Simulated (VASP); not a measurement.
# InP (F-43m) in VASP: notebook

The runs below take InP through single point, relaxation of cell and atoms, with LDA.

Program: VASP 6.6.1. These are calculated values, not measurements. Logs are shortened: lines on timing, memory, paths and dates and some standing lists are left out, and cuts for length are marked.

## (1) The cell of the first run

Symmetry: F-43m, No. 216, cubic system. The conventional cell has a = 5.828 Å, b = 5.828 Å, c = 5.828 Å, α = 90.00°, β = 90.00°, γ = 90.00°. In (site symmetry -43m) has 4 P at 2.52 Å within 3.3 Å. P (site symmetry -43m) has 4 In at 2.52 Å within 3.3 Å.

## (2) Single point, LDA

The input, INCAR:

```
SYSTEM = InP
  PREC = Accurate
  ENCUT = 520
  EDIFF = 1E-6
  ISMEAR = 0
  SIGMA = 0.02
  LREAL = .False.
  LASPH = .True.
  NELM = 100
  ALGO = Normal
  ISIF = 2
  LWAVE = .False.
  LCHARG = .False.
  NBANDS = 16
```

The input, KPOINTS:

```
regular mesh
0
Gamma
  10 10 10
  0 0 0
```

The input, POSCAR:

```
InP
1.0
    0.0000000000      2.9140195494      2.9140195494
    2.9140195494      0.0000000000      2.9140195494
    2.9140195494      2.9140195494      0.0000000000
In P
1 1
Direct
    0.0000000000      0.0000000000      0.0000000000
    0.7500000000      0.7500000000      0.7500000000
```

Potentials or basis: VASP PAW LDA potentials, release 64 (In_d, P).

The run is started by

```bash
cat potpaw_LDA.64/In_d/POTCAR potpaw_LDA.64/P/POTCAR > POTCAR
mpirun -np 1 vasp_std > vasp.out
```

OUTCAR:

```text
SYSTEM = InP
   PREC = Accurate
   ENCUT = 520
   EDIFF = 1E-6
   ISMEAR = 0
   LREAL = .False.
   LASPH = .True.
   NELM = 100
   ISIF = 2

 ion  position               nearest neighbor table
   1  0.000  0.000  0.000-   2 2.52   2 2.52   2 2.52   2 2.52
   2  0.750  0.750  0.750-   1 2.52   1 2.52   1 2.52   1 2.52

  LATTYP: Found a face centered cubic cell.
 ALAT       =     5.8280390988

  Lattice vectors:

 A1 = (   0.0000000000,   2.9140195494,   2.9140195494)
 A2 = (   2.9140195494,   0.0000000000,   2.9140195494)
 A3 = (   2.9140195494,   2.9140195494,   0.0000000000)

Analysis of symmetry for initial positions (statically):
=====================================================================
 Subroutine PRICEL returns:
 Original cell was already a primitive cell.

 Routine SETGRP: Setting up the symmetry group for a
 face centered cubic supercell.

 Subroutine GETGRP returns: Found 24 space group operations
 (whereof 24 operations were pure point group operations)
 out of a pool of 48 trial point group operations.

The static configuration has the point symmetry T_d .

Analysis of symmetry for dynamics (positions and initial velocities):
=====================================================================
 Subroutine PRICEL returns:
 Original cell was already a primitive cell.

 Routine SETGRP: Setting up the symmetry group for a
 face centered cubic supercell.

 Subroutine GETGRP returns: Found 24 space group operations
 (whereof 24 operations were pure point group operations)
 out of a pool of 48 trial point group operations.

The dynamic configuration has the point symmetry T_d .

 Subroutine INISYM returns: Found 24 space group operations
 (whereof 24 operations are pure point group operations),
 and found     1 'primitive' translations

----------------------------------------------------------------------------------------

                                     Primitive cell

  volume of cell :      49.4889

  direct lattice vectors                    reciprocal lattice vectors
     0.000000000  2.914019549  2.914019549    -0.171584298  0.171584298  0.171584298
     2.914019549  0.000000000  2.914019549     0.171584298 -0.171584298  0.171584298
     2.914019549  2.914019549  0.000000000     0.171584298  0.171584298 -0.171584298

  length of vectors
     4.121045968  4.121045968  4.121045968     0.297192723  0.297192723  0.297192723

  position of ions in fractional coordinates (direct lattice)
     0.000000000  0.000000000  0.000000000
     0.750000000  0.750000000  0.750000000

  ion indices of the primitive-cell ions
   primitive index   ion index
                 1           1
                 2           2

----------------------------------------------------------------------------------------

 KPOINTS: regular mesh

Automatic generation of k-mesh.
 Grid dimensions read from file:
 generate k-points for:   10   10   10

 Generating k-lattice:

  Cartesian coordinates                     Fractional coordinates (reciprocal lattice)
    -0.017158430  0.017158430  0.017158430     0.100000000  0.000000000  0.000000000
     0.017158430 -0.017158430  0.017158430     0.000000000  0.100000000  0.000000000
     0.017158430  0.017158430 -0.017158430     0.000000000  0.000000000  0.100000000

  Length of vectors
     0.029719272  0.029719272  0.029719272

  Shift w.r.t. Gamma in fractional coordinates (k-lattice)
     0.000000000  0.000000000  0.000000000

 Subroutine IBZKPT returns following result:
 ===========================================

 Found     47 irreducible k-points:

 Following reciprocal coordinates:
            Coordinates               Weight
  0.000000  0.000000  0.000000      1.000000
  0.100000  0.000000  0.000000      8.000000
  0.200000  0.000000  0.000000      8.000000
  0.300000  0.000000  0.000000      8.000000
  0.400000  0.000000  0.000000      8.000000
  0.500000  0.000000  0.000000      4.000000
[... 16 lines left out ...]
  0.300000  0.300000  0.000000      6.000000
  0.400000  0.300000  0.000000     24.000000
 [... further k-points ...]
   k-points           NKPTS =     47   k-points in BZ     NKDIM =     47   number of bands    NBANDS=     16
   number of dos      NEDOS =    301   number of ions     NIONS =      2
   total plane-waves  NPLWV =  32768
   dimension x,y,z NGX =    32 NGY =   32 NGZ =   32
   dimension x,y,z NGXF=    64 NGYF=   64 NGZF=   64
   ions per type =               1   1
   NGX,Y,Z   is equivalent  to a cutoff of  12.91, 12.91, 12.91 a.u.
   NGXF,Y,Z  is equivalent  to a cutoff of  25.82, 25.82, 25.82 a.u.
 SYSTEM =  InP
   PREC   = accura    normal or accurate (medium, high low for compatibility)
   ISTART =      0    job   : 0-new  1-cont  2-samecut
   ICHARG =      2    charge: 1-file 2-atom 10-const
   ISPIN  =      1    spin polarized calculation?
   LNONCOLLINEAR =      F non collinear calculations
   LSORBIT =      F    spin-orbit coupling
   LASPH  =      T    aspherical Exc in radial PAW
   ENCUT  =  520.0 eV  38.22 Ry    6.18 a.u.   7.66  7.66  7.66*2*pi/ulx,y,z
   NELM   =    100;   NELMIN=  2; NELMDL= -5     # of ELM steps
   EDIFF  = 0.1E-05   stopping-criterion for ELM
   LREAL  =      F    real-space projection
   EDIFFG = 0.1E-04   stopping-criterion for IOM
   NSW    =      0    number of steps for IOM
   IBRION =     -1    ionic relax: 0-MD 1-quasi-New 2-CG
   NFREE  =      0    steps in history (QN), initial steepest desc. (CG)
   ISIF   =      2    stress and relaxation
   ISYM   =      2    0-nonsym 1-usesym 2-fastsym
   POTIM  = 0.5000    time-step for ionic-motion
   TEBEG  =    0.0;   TEEND  =   0.0 temperature during run
   PSTRESS=    0.0 pullay stress
   NELECT =      18.0000    total number of electrons
   NUPDOWN=      -1.0000    fix difference up-down
   EMIN   =  10.00;   EMAX   =-10.00  energy-range for DOS
   EFERMI =   0.00;   METHOD = LEGACY
   ISMEAR =     0;   SIGMA  =   0.02  broadening in eV -4-tet -1-fermi 0-gaus
   EFERMI_NEDOS =   21; number of points for ismear=-14 and -15
   IALGO  =     38    algorithm
   IMIX   =      4    mixing-type and parameters
     AMIX     =   0.40;   BMIX     =  1.00
     AMIX_MAG =   1.60;   BMIX_MAG =  1.00
  volume/ion in A,a.u.               =      24.74       166.98
  Fermi-wavevector in a.u.,A,eV,Ry     =   1.168593  2.208320 18.580240  1.365609
  Thomas-Fermi vector in A             =   2.305077
   LORBIT       =      0    0 simple, 1 ext, 2 COOP (PROOUT), +10 PAW based schemes
   GGA     = CA    functional components
   LHFCALC =     F    Hartree Fock is set to
   AEXX    =    0.0000 exact exchange contribution
   IVDW    =     0    specifies the selected vdW correction
   LEPSILON=     F    determine dielectric tensor
   LRPA    =     F    only Hartree local field effects (RPA)
 non-spin polarized calculation
 Gauss-broadening in eV      SIGMA  =   0.02
  energy-cutoff  :      520.00
  volume of cell :       49.49
 maximum number of plane-waves:      1363
   NGX = 15   NGY = 15   NGZ = 15

 number of electron      17.9999999 magnetization

 Free energy of the ion-electron system (eV)
  ---------------------------------------------------
  ext. energy  EPLUGINS =         0.00000000
  ---------------------------------------------------
  free energy    TOTEN  =        -9.67415402 eV

  energy without entropy =       -9.67415402  energy(sigma->0) =       -9.67415402

 E-fermi :   5.2975     XC(G=0):  -9.6841

 val. band max:        5.1966785692   @ k =   0.0000   0.0000   0.0000
 cond. band min:       5.7993889937   @ k =   0.0000   0.0000   0.0000
 fundamental gap:      0.6027104245
 Fermi energy:         5.2975308663

 k-point     1 :       0.0000    0.0000    0.0000
  band No.  band energies     occupation
      1      -9.0259      2.00000
      2      -9.0259      2.00000
      3      -9.0259      2.00000
      4      -8.8621      2.00000
      5      -8.8621      2.00000
      6      -6.4663      2.00000
[... 8 lines left out ...]
     15      14.6752      0.00000
     16      14.6752      0.00000

 k-point     2 :       0.1000    0.0000    0.0000
  band No.  band energies     occupation
      1      -9.0393      2.00000
      2      -9.0206      2.00000
      3      -9.0206      2.00000
      4      -8.8622      2.00000
      5      -8.8622      2.00000
      6      -6.3474      2.00000
[... 8 lines left out ...]
     15      14.1385      0.00000
     16      14.1458      0.00000

 k-point     3 :       0.2000    0.0000    0.0000
  band No.  band energies     occupation
      1      -9.0729      2.00000
      2      -9.0078      2.00000
      3      -9.0078      2.00000
      4      -8.8611      2.00000
      5      -8.8611      2.00000
      6      -6.0050      2.00000
[... 8 lines left out ...]
     15      13.6971      0.00000
     16      14.3756      0.00000

 k-point     4 :       0.3000    0.0000    0.0000
  band No.  band energies     occupation
      1      -9.1120      2.00000
      2      -8.9946      2.00000
      3      -8.9946      2.00000
      4      -8.8569      2.00000
      5      -8.8569      2.00000
      6      -5.4898      2.00000
[... 8 lines left out ...]
     15      13.9894      0.00000
     16      13.9894      0.00000

 k-point     5 :       0.4000    0.0000    0.0000
  band No.  band energies     occupation
      1      -9.1420      2.00000
      2      -8.9866      2.00000
      3      -8.9866      2.00000
      4      -8.8508      2.00000
      5      -8.8508      2.00000
      6      -4.9339      2.00000
[... 8 lines left out ...]
     15      14.9716      0.00000
     16      14.9716      0.00000

 k-point     6 :       0.5000    0.0000    0.0000
  band No.  band energies     occupation
      1      -9.1532      2.00000
      2      -8.9842      2.00000
      3      -8.9842      2.00000
      4      -8.8478      2.00000
      5      -8.8478      2.00000
      6      -4.6561      2.00000
[... 8 lines left out ...]
     15      15.8394      0.00000
     16      15.8394      0.00000
[... 267 lines left out ...]
 k-point    21 :      -0.3000    0.2000    0.0000
  band No.  band energies     occupation
      1      -9.1469      2.00000
      2      -8.9780      2.00000
      3      -8.9700      2.00000
      4      -8.8621      2.00000
      5      -8.8562      2.00000
      6      -4.7894      2.00000
[... 8 lines left out ...]
     15      15.3753      0.00000
     16      16.5814      0.00000

 k-point    22 :      -0.2000    0.2000    0.0000
  band No.  band energies     occupation
      1      -9.1225      2.00000
      2      -8.9858      2.00000
      3      -8.9845      2.00000
      4      -8.8676      2.00000
      5      -8.8535      2.00000
      6      -5.3162      2.00000
[... 8 lines left out ...]
     15      15.4037      0.00000
     16      16.4371      0.00000

 k-point    23 :       0.3000    0.3000    0.0000
  band No.  band energies     occupation
      1      -9.1635      2.00000
      2      -8.9536      2.00000
      3      -8.9536      2.00000
      4      -8.8972      2.00000
      5      -8.8373      2.00000
      6      -5.1669      2.00000
[... 8 lines left out ...]
     15      15.4107      0.00000
     16      18.0296      0.00000

 k-point    24 :       0.4000    0.3000    0.0000
  band No.  band energies     occupation
      1      -9.1839      2.00000
      2      -8.9438      2.00000
      3      -8.9401      2.00000
      4      -8.9012      2.00000
      5      -8.8334      2.00000
      6      -4.7259      2.00000
[... 8 lines left out ...]
     15      15.8314      0.00000
     16      17.8974      0.00000

 [... further k-points ...]
[... 5 lines left out ...]
  --------------------------------------------------------------------------------------
  -------------------------------------------------------------------------------------
  Total       -0.0082541     -0.0082541     -0.0082541     -0.0000000     -0.0000000      0.0000000
  in kB       -0.2672221     -0.2672221     -0.2672221     -0.0000000     -0.0000000      0.0000000
  external PRESSURE =      -0.2672221 kB  Pullay stress =       0.0000000 kB

 VOLUME and BASIS-vectors are now :
 -----------------------------------------------------------------------------
  energy-cutoff  :      520.00
  volume of cell :       49.49
      direct lattice vectors                 reciprocal lattice vectors
     0.000000000  2.914019549  2.914019549    -0.171584298  0.171584298  0.171584298
     2.914019549  0.000000000  2.914019549     0.171584298 -0.171584298  0.171584298
     2.914019549  2.914019549  0.000000000     0.171584298  0.171584298 -0.171584298

 POSITION                                       TOTAL-FORCE (eV/Angst)
 -----------------------------------------------------------------------------------
      0.00000      0.00000      0.00000         0.000000     -0.000000     -0.000000
      4.37103      4.37103      4.37103        -0.000000      0.000000      0.000000
 -----------------------------------------------------------------------------------
    total drift:                                0.000000      0.000000     -0.000000

  FREE ENERGIE OF THE ION-ELECTRON SYSTEM (eV)
  ---------------------------------------------------
  free  energy   TOTEN  =        -9.6741540166 eV

  energy  without entropy=       -9.6741540166  energy(sigma->0) =       -9.67415402
```

It took 14 s on 1 thread of AMD EPYC 9R45 (Zen 5), shared host; peak memory 0.14 GiB.

Results:

```
Free energy            : -9.6742 eV
Pressure               : 0.0 GPa
Band gap on the k mesh : 0.60 eV, direct
```

Caveat: spin-orbit coupling is left out, which moves the levels of the heavy elements.

## (3) Relaxation of cell and atoms, LDA

This run uses another cell than the first one, of 25.72 Å³/atom, 1.040 times its volume.

The input, INCAR:

```
ALGO = Normal ; EDIFF = 1E-6
EDIFFG = -0.005 ; ENCUT = 600
IBRION = 2 ; ISIF = 3
ISMEAR = 0 ; LASPH = T
LCHARG = F ; LREAL = F
LWAVE = F ; NELM = 100
NSW = 100 ; PREC = Accurate
SIGMA = 0.02
```

The input, KPOINTS:

```
k-points
0
Gamma
  10 10 10
```

The input, POSCAR:

```
InP
1.0
    0.0000000000      2.9519763900      2.9519763900
    2.9519763900      0.0000000000      2.9519763900
    2.9519763900      2.9519763900      0.0000000000
In P
1 1
Direct
    0.0000000000      0.0000000000      0.0000000000
    0.7500000000      0.7500000000      0.7500000000
```

Potentials or basis: VASP PAW LDA potentials, release 64 (In_d, P).

The run is started by

```bash
cat potpaw_LDA.64/In_d/POTCAR potpaw_LDA.64/P/POTCAR > POTCAR
mpirun -np 1 vasp_std > vasp.out
```

Run time: 40 s. Hardware: 1 thread of AMD EPYC 9R45 (Zen 5), shared host; peak memory 0.18 GiB.

Results (log left out):

| Property | Result |
| --- | --- |
| Free energy | -9.6745 eV |
| Relaxed volume | 24.76 Å³/atom |
| Relaxed cell | a = 4.122 Å, b = 4.122 Å, c = 4.122 Å, α = 60.00°, β = 60.00°, γ = 60.00° |
| Space group after relaxing (to 0.05 Å) | F-43m (No. 216) |
| Energy gained by relaxing | 7.9 meV/atom |
| Ionic steps | 3 |
| Pressure after relaxing | 0.0 GPa |
| Band gap on the k mesh | 0.60 eV, direct |

The path:
```
step  energy change (eV)  largest force (eV/Å)  pressure (GPa)  volume (Å³)
   1              0.0000                0.0000           -2.52        51.45
   2             -0.0110                0.0000            1.57        48.49
   3             -0.0158                0.0000           -0.02        49.51
```

Final structure:
```
In P
1.0
     0.00000    2.91443    2.91443
     2.91443    0.00000    2.91443
     2.91443    2.91443    0.00000
In P
1 1
Direct
  0.00000 0.00000 0.00000
  0.75000 0.75000 0.75000
```

Levels at points of the mesh, in eV from the valence-band top:
| k point | band 5 | band 6 | band 7 | band 8 | band 9 | band 10 | band 11 | band 12 | band 13 |
| --- | --- | --- | --- | --- | --- | --- | --- | --- | --- |
| (0.00, 0.00, 0.00) | -14.06 | -11.66 | 0.00 | 0.00 | 0.00 | 0.60 | 3.96 | 3.96 | 3.96 |
| (0.50, 0.00, 0.00) | -14.04 | -9.85 | -5.92 | -1.02 | -1.02 | 1.37 | 4.71 | 4.71 | 6.93 |
| (0.50, 0.50, 0.00) | -14.02 | -9.16 | -5.93 | -2.42 | -2.42 | 1.57 | 2.12 | 9.10 | 9.54 |

Caveat: spin-orbit coupling is left out, which moves the levels of the heavy elements.

## (4) Single point, LDA

The input, INCAR:

```
SYSTEM = InP
ALGO = Normal
EDIFF = 1E-7
ENCUT = 520
GGA = CA
ISIF = 2
ISMEAR = 0
LASPH = .True.
LCHARG = .False.
LREAL = Auto
LWAVE = .False.
NBANDS = 166
NELM = 100
PREC = Accurate
SIGMA = 0.01
```

The input, KPOINTS:

```
Automatic mesh
0
Gamma
  2 2 2
  0.5 0.5 0.5
```

The input, POSCAR:

```
InP
1.0
   -5.8280390988      5.8280390988     -5.8280390988
    5.8280390988     -5.8280390988     -5.8280390988
   -5.8280390988     -5.8280390988      5.8280390988
In P
16 16
Direct
    0.5000000000      0.2500000000      0.2500000000
    0.2500000000      0.2500000000      0.5000000000
    0.0000000000      0.2500000000      0.7500000000
    0.7500000000      0.0000000000      0.2500000000
    0.7500000000      0.2500000000      0.0000000000
    0.5000000000      0.0000000000      0.5000000000
    0.2500000000      0.0000000000      0.7500000000
    0.0000000000      0.7500000000      0.2500000000
    1.0000000000      1.0000000000      1.0000000000
    0.7500000000      0.7500000000      0.5000000000
    0.5000000000      0.7500000000      0.7500000000
    0.2500000000      0.5000000000      0.2500000000
    0.2500000000      0.7500000000      0.0000000000
    0.0000000000      0.5000000000      0.5000000000
    0.7500000000      0.5000000000      0.7500000000
    0.5000000000      0.5000000000      0.0000000000
    0.5000000000      0.0000000000      0.2500000000
    0.2500000000      0.0000000000      0.5000000000
    0.0000000000      0.0000000000      0.7500000000
    0.7500000000      0.7500000000      0.2500000000
    0.7500000000      0.0000000000      0.0000000000
    0.5000000000      0.7500000000      0.5000000000
    0.2500000000      0.7500000000      0.7500000000
    0.0000000000      0.5000000000      0.2500000000
    0.0000000000      0.7500000000      0.0000000000
    0.7500000000      0.5000000000      0.5000000000
    0.5000000000      0.5000000000      0.7500000000
    0.2500000000      0.2500000000      0.2500000000
    0.2500000000      0.5000000000      0.0000000000
    0.0000000000      0.2500000000      0.5000000000
    0.7500000000      0.2500000000      0.7500000000
    0.5000000000      0.2500000000      0.0000000000
```

The run is started by

```bash
cat potpaw_LDA.64/In_d/POTCAR potpaw_LDA.64/P/POTCAR > POTCAR
mpirun -np 1 vasp_std > vasp.out
```

It took 6.5 min on 1 thread of AMD EPYC 9R45 (Zen 5), shared host; peak memory 0.69 GiB.

Results (log left out):

| Quantity | Value |
| --- | --- |
| Free energy | -154.8121 eV |
| Pressure | 0.1 GPa |
| Band gap on the k mesh | 2.22 eV |

Levels at points of the mesh, in eV from the valence-band top:
```
           k point  band 142  band 143  band 144  band 145  band 146  band 147
(0.25, 0.25, 0.25)     -0.04     -0.04     -0.04      2.22      2.22      2.22
```

Caveat: spin-orbit coupling is left out, which moves the levels of the heavy elements.

## (5) Summary

| task | cell | k mesh | cutoff (eV) | smearing | gap on the mesh (eV) | pressure (GPa) |
| --- | --- | --- | --- | --- | --- | --- |
| single point | a = 4.121 Å, angles 60.0°, 2 atoms | 10 × 10 × 10 | 520 | gaussian 0.02 eV | 0.60 | 0.0 |
| relaxation of cell and atoms | relaxed from a = 4.175 Å, angles 60.0°, 2 atoms | 10 × 10 × 10 | 600 | gaussian 0.02 eV | 0.60 | 0.0 |
| single point | a = 10.094 Å, angles 109.5°, 32 atoms | 2 × 2 × 2, shifted | 520 | gaussian 0.01 eV | 2.22 | 0.1 |

Alike in all rows: level LDA; potentials or basis VASP PAW LDA potentials, release 64 (In_d, P); no spin polarisation.

Caveats: spin-orbit coupling is left out, which moves the levels of the heavy elements.

Total energies depend on the potentials used, so only differences within one code and one set of settings carry meaning.
